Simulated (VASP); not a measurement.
# NaCl (Fm-3m) in VASP: single point with PBE-based screened hybrid with 5 % exact exchange

Aim: the single point of NaCl with PBE-based screened hybrid with 5 % exact exchange.

Program: VASP 6.6.1. These are calculated values, not measurements. Logs are shortened: lines on timing, memory, paths and dates and some standing lists are left out, and cuts for length are marked.

### 1 The cell of the first run

The structure is cubic, space group Fm-3m (No. 225). The conventional cell has a = 5.605 Å, b = 5.605 Å, c = 5.605 Å, α = 90.00°, β = 90.00°, γ = 90.00°. Na (site symmetry m-3m) has 6 Cl at 2.80 Å within 3.7 Å. Within 3.7 Å of Cl (site symmetry m-3m) lie 6 Na at 2.80 Å.

### 2 Single point, PBE-based screened hybrid with 5 % exact exchange

The input, POSCAR:

```
NaCl
1.0
    0.0000000000      2.8027319616      2.8027319616
    2.8027319616      0.0000000000      2.8027319616
    2.8027319616      2.8027319616      0.0000000000
Na Cl
1 1
Direct
    0.0000000000      0.0000000000      0.0000000000
    0.5000000000      0.5000000000      0.5000000000
```

The input, INCAR.step1:

```
PREC = Accurate
ENCUT = 400
EDIFF = 1E-5
ISMEAR = 0
SIGMA = 0.01
LREAL = F
LASPH = T
NELM = 120
ALGO = Normal
ISIF = 2
LWAVE = T
GGA = PE
NBANDS = 14
GGA_COMPAT = F
```

The input, INCAR.step2:

```
PREC = Accurate
ENCUT = 400
EDIFF = 1E-6
ISMEAR = 0
SIGMA = 0.01
LREAL = F
LASPH = T
NELM = 120
ALGO = Normal
ISIF = 2
LWAVE = F
LCHARG = T
GGA = PE
LHFCALC = T
AEXX = 0.05
HFSCREEN = 0.3
PRECFOCK = Normal
LELF = T
LVHAR = T
ISTART = 1
NBANDS = 14
GGA_COMPAT = F
```

The input, KPOINTS:

```
Automatic mesh
0
Gamma
  4 4 4
```

Potentials or basis: VASP PAW PBE potentials, release 64 (Na_pv, Cl).

Started as:

```sh
cat potpaw_PBE.64/Na_pv/POTCAR potpaw_PBE.64/Cl/POTCAR > POTCAR
cp INCAR.step1 INCAR
mpirun -np 1 vasp_std > vasp.out
cp INCAR.step2 INCAR
mpirun -np 1 vasp_std > vasp.out
```

OUTCAR:

```text
PREC = Accurate
   ENCUT = 400
   EDIFF = 1E-6
   ISMEAR = 0
   LREAL = F
   LASPH = T
   NELM = 120
   ISIF = 2
   GGA = PE
   LHFCALC = T
   AEXX = 0.05
   HFSCREEN = 0.3
   PRECFOCK = Normal
   ISTART = 1

 ion  position               nearest neighbor table
   1  0.000  0.000  0.000-
   2  0.500  0.500  0.500-

  LATTYP: Found a face centered cubic cell.
 ALAT       =     5.6054639232

  Lattice vectors:

 A1 = (   0.0000000000,   2.8027319616,   2.8027319616)
 A2 = (   2.8027319616,   0.0000000000,   2.8027319616)
 A3 = (   2.8027319616,   2.8027319616,   0.0000000000)

Analysis of symmetry for initial positions (statically):
=====================================================================
 Subroutine PRICEL returns:
 Original cell was already a primitive cell.

 Routine SETGRP: Setting up the symmetry group for a
 face centered cubic supercell.

 Subroutine GETGRP returns: Found 48 space group operations
 (whereof 48 operations were pure point group operations)
 out of a pool of 48 trial point group operations.

The static configuration has the point symmetry O_h .

Analysis of symmetry for dynamics (positions and initial velocities):
=====================================================================
 Subroutine PRICEL returns:
 Original cell was already a primitive cell.

 Routine SETGRP: Setting up the symmetry group for a
 face centered cubic supercell.

 Subroutine GETGRP returns: Found 48 space group operations
 (whereof 48 operations were pure point group operations)
 out of a pool of 48 trial point group operations.

The dynamic configuration has the point symmetry O_h .

 Subroutine INISYM returns: Found 48 space group operations
 (whereof 48 operations are pure point group operations),
 and found     1 'primitive' translations

----------------------------------------------------------------------------------------

                                     Primitive cell

  volume of cell :      44.0326

  direct lattice vectors                    reciprocal lattice vectors
     0.000000000  2.802731962  2.802731962    -0.178397366  0.178397366  0.178397366
     2.802731962  0.000000000  2.802731962     0.178397366 -0.178397366  0.178397366
     2.802731962  2.802731962  0.000000000     0.178397366  0.178397366 -0.178397366

  length of vectors
     3.963661552  3.963661552  3.963661552     0.308993302  0.308993302  0.308993302

  position of ions in fractional coordinates (direct lattice)
     0.000000000  0.000000000  0.000000000
     0.500000000  0.500000000  0.500000000

  ion indices of the primitive-cell ions
   primitive index   ion index
                 1           1
                 2           2

----------------------------------------------------------------------------------------

 KPOINTS: Automatic mesh

Automatic generation of k-mesh.
 Grid dimensions read from file:
 generate k-points for:    4    4    4

 Generating k-lattice:

  Cartesian coordinates                     Fractional coordinates (reciprocal lattice)
    -0.044599342  0.044599342  0.044599342     0.250000000  0.000000000  0.000000000
     0.044599342 -0.044599342  0.044599342     0.000000000  0.250000000  0.000000000
     0.044599342  0.044599342 -0.044599342     0.000000000  0.000000000  0.250000000

  Length of vectors
     0.077248326  0.077248326  0.077248326

  Shift w.r.t. Gamma in fractional coordinates (k-lattice)
     0.000000000  0.000000000  0.000000000

 Subroutine IBZKPT returns following result:
 ===========================================

 Found      8 irreducible k-points:

 Following reciprocal coordinates:
            Coordinates               Weight
  0.000000  0.000000  0.000000      1.000000
  0.250000  0.000000  0.000000      8.000000
  0.500000  0.000000  0.000000      4.000000
  0.250000  0.250000  0.000000      6.000000
  0.500000  0.250000  0.000000     24.000000
 -0.250000  0.250000  0.000000     12.000000
  0.500000  0.500000  0.000000      3.000000
 -0.250000  0.500000  0.250000      6.000000
   k-points           NKPTS =      8   k-points in BZ     NKDIM =     64   number of bands    NBANDS=     14
   number of dos      NEDOS =    301   number of ions     NIONS =      2
   total plane-waves  NPLWV =  21952
   dimension x,y,z NGX =    28 NGY =   28 NGZ =   28
   dimension x,y,z NGXF=    56 NGYF=   56 NGZF=   56
   ions per type =               1   1
   NGX,Y,Z   is equivalent  to a cutoff of  11.74, 11.74, 11.74 a.u.
   NGXF,Y,Z  is equivalent  to a cutoff of  23.49, 23.49, 23.49 a.u.
 SYSTEM =  unknown system
   PREC   = accura    normal or accurate (medium, high low for compatibility)
   ISTART =      1    job   : 0-new  1-cont  2-samecut
   ICHARG =      0    charge: 1-file 2-atom 10-const
   ISPIN  =      1    spin polarized calculation?
   LNONCOLLINEAR =      F non collinear calculations
   LSORBIT =      F    spin-orbit coupling
   LASPH  =      T    aspherical Exc in radial PAW
   ENCUT  =  400.0 eV  29.40 Ry    5.42 a.u.   6.46  6.46  6.46*2*pi/ulx,y,z
   NELM   =    120;   NELMIN=  2; NELMDL=  0     # of ELM steps
   EDIFF  = 0.1E-05   stopping-criterion for ELM
   LREAL  =      F    real-space projection
   EDIFFG = 0.1E-04   stopping-criterion for IOM
   NSW    =      0    number of steps for IOM
   IBRION =     -1    ionic relax: 0-MD 1-quasi-New 2-CG
   NFREE  =      0    steps in history (QN), initial steepest desc. (CG)
   ISIF   =      2    stress and relaxation
   ISYM   =      3    0-nonsym 1-usesym 2-fastsym
   POTIM  = 0.5000    time-step for ionic-motion
   TEBEG  =    0.0;   TEEND  =   0.0 temperature during run
   PSTRESS=    0.0 pullay stress
   NELECT =      14.0000    total number of electrons
   NUPDOWN=      -1.0000    fix difference up-down
   EMIN   =  10.00;   EMAX   =-10.00  energy-range for DOS
   EFERMI =   0.00;   METHOD = LEGACY
   ISMEAR =     0;   SIGMA  =   0.01  broadening in eV -4-tet -1-fermi 0-gaus
   EFERMI_NEDOS =   21; number of points for ismear=-14 and -15
   IALGO  =     38    algorithm
   IMIX   =      1    mixing-type and parameters
     AMIX     =   0.40;   BMIX     =  1.00
     AMIX_MAG =   1.60;   BMIX_MAG =  1.00
  volume/ion in A,a.u.               =      22.02       148.57
  Fermi-wavevector in a.u.,A,eV,Ry     =   1.117359  2.111502 16.986744  1.248490
  Thomas-Fermi vector in A             =   2.253981
   LORBIT       =      0    0 simple, 1 ext, 2 COOP (PROOUT), +10 PAW based schemes
   GGA     = PE    functional components
   LHFCALC =     T    Hartree Fock is set to
   PRECFOCK=normal    Normal, Fast or Accurate (Low or Medium for compatibility)
   ENCUT4O =  -1.0   cutoff for four orbital integrals eV
   NKREDX  =     1    reduce k-point grid by
   NKREDY  =     1    reduce k-point grid by
   NKREDZ  =     1    reduce k-point grid by
   AEXX    =    0.0500 exact exchange contribution
   HFSCREEN=    0.3000 screening length (either q_TF or 0.3 A-1)
   HFSCREENC=   0.3000 screening length for correlation (either q_TF or 0.3 A-1)
   ENCUTFOCK=  -1.0 apply spherical cutoff to Coloumb kernel
   IVDW    =     0    specifies the selected vdW correction
   LEPSILON=     F    determine dielectric tensor
   LRPA    =     F    only Hartree local field effects (RPA)
 non-spin polarized calculation
 Gauss-broadening in eV      SIGMA  =   0.01
  energy-cutoff  :      400.00
  volume of cell :       44.03
 maximum number of plane-waves:       821
 NGX is ok and might be reduce to    28

 number of electron      14.0000001 magnetization

 Free energy of the ion-electron system (eV)
  ---------------------------------------------------
  ext. energy  EPLUGINS =         0.00000000
  ---------------------------------------------------
  free energy    TOTEN  =        -6.95008151 eV

  energy without entropy =       -6.95008151  energy(sigma->0) =       -6.95008151

 E-fermi :  -0.7164     XC(G=0):  -7.9977

 val. band max:       -0.7892854877   @ k =   0.0000   0.0000   0.0000
 cond. band min:       4.6081284356   @ k =   0.0000   0.0000   0.0000
 fundamental gap:      5.3974139232
 Fermi energy:        -0.7164094003

 k-point     1 :       0.0000    0.0000    0.0000
  band No.  band energies     occupation
      1     -21.9784      2.00000
      2     -21.9784      2.00000
      3     -21.9784      2.00000
      4     -13.7231      2.00000
      5      -0.7893      2.00000
      6      -0.7893      2.00000
      7      -0.7893      2.00000
      8       4.6081      0.00000
      9      10.5911      0.00000
     10      10.5911      0.00000
     11      10.5911      0.00000
     12      12.8081      0.00000
     13      12.8081      0.00000
     14      14.3951      0.00000

 k-point     2 :       0.2500    0.0000    0.0000
  band No.  band energies     occupation
      1     -21.9941      2.00000
      2     -21.9794      2.00000
      3     -21.9794      2.00000
      4     -13.5480      2.00000
      5      -1.9247      2.00000
      6      -0.9322      2.00000
      7      -0.9322      2.00000
      8       6.0933      0.00000
      9       9.5053      0.00000
     10      10.8943      0.00000
     11      10.8943      0.00000
     12      12.7687      0.00000
     13      12.7687      0.00000
     14      15.2408      0.00000

 k-point     3 :       0.5000    0.0000    0.0000
  band No.  band energies     occupation
      1     -22.0095      2.00000
      2     -21.9804      2.00000
      3     -21.9804      2.00000
      4     -13.3619      2.00000
      5      -2.7891      2.00000
      6      -1.0666      2.00000
      7      -1.0666      2.00000
      8       6.7320      0.00000
      9      10.2521      0.00000
     10      10.4747      0.00000
     11      10.4747      0.00000
     12      14.5772      0.00000
     13      15.7603      0.00000
     14      15.7603      0.00000
[... 52 lines left out ...]
 k-point     7 :       0.5000    0.5000    0.0000
  band No.  band energies     occupation
      1     -21.9994      2.00000
      2     -21.9868      2.00000
      3     -21.9868      2.00000
      4     -13.3117      2.00000
      5      -2.5174      2.00000
      6      -1.4113      2.00000
      7      -1.4113      2.00000
      8       7.0330      0.00000
      9       7.4857      0.00000
     10      10.9202      0.00000
     11      14.4344      0.00000
     12      14.4344      0.00000
     13      14.8594      0.00000
     14      16.6316      0.00000

 k-point     8 :      -0.2500    0.5000    0.2500
  band No.  band energies     occupation
      1     -21.9930      2.00000
      2     -21.9930      2.00000
      3     -21.9891      2.00000
      4     -13.2932      2.00000
      5      -2.0252      2.00000
      6      -2.0252      2.00000
      7      -1.5734      2.00000
      8       8.3589      0.00000
      9       9.1953      0.00000
     10       9.1953      0.00000
     11      10.9166      0.00000
     12      15.3467      0.00000
     13      15.3467      0.00000
     14      15.9318      0.00000

------------------------ aborting loop because EDIFF is reached ----------------------------------------

  FORCE on cell =-STRESS in cart. coord.  units (eV):
  Direction    XX          YY          ZZ          XY          YZ          ZX
  --------------------------------------------------------------------------------------
  -------------------------------------------------------------------------------------
  Total        0.2895289      0.2895289      0.2895289     -0.0000000      0.0000000      0.0000000
  in kB       10.5348361     10.5348361     10.5348361     -0.0000000      0.0000000      0.0000000
  external PRESSURE =      10.5348361 kB  Pullay stress =       0.0000000 kB

 VOLUME and BASIS-vectors are now :
 -----------------------------------------------------------------------------
  energy-cutoff  :      400.00
  volume of cell :       44.03
      direct lattice vectors                 reciprocal lattice vectors
     0.000000000  2.802731962  2.802731962    -0.178397366  0.178397366  0.178397366
     2.802731962  0.000000000  2.802731962     0.178397366 -0.178397366  0.178397366
     2.802731962  2.802731962  0.000000000     0.178397366  0.178397366 -0.178397366

 POSITION                                       TOTAL-FORCE (eV/Angst)
 -----------------------------------------------------------------------------------
      0.00000      0.00000      0.00000         0.000000     -0.000000     -0.000000
      2.80273      2.80273      2.80273        -0.000000      0.000000      0.000000
 -----------------------------------------------------------------------------------
    total drift:                               -0.000000     -0.000000     -0.000000

  FREE ENERGIE OF THE ION-ELECTRON SYSTEM (eV)
  ---------------------------------------------------
  free  energy   TOTEN  =        -6.9500815127 eV

  energy  without entropy=       -6.9500815127  energy(sigma->0) =       -6.95008151
```

Run time: 97 s. Hardware: 1 thread of Intel Xeon 8481C, shared host; peak memory 0.25 GiB.

What came out:

```yaml
Free_energy: -6.9501 eV
Pressure: 1.1 GPa
Band_gap_on_the_k_mesh: 5.40 eV
```

Caveat: the k points lie up to 0.49 Å⁻¹ apart; the PAW data sets were made with another functional, which shifts forces and pressure a little.
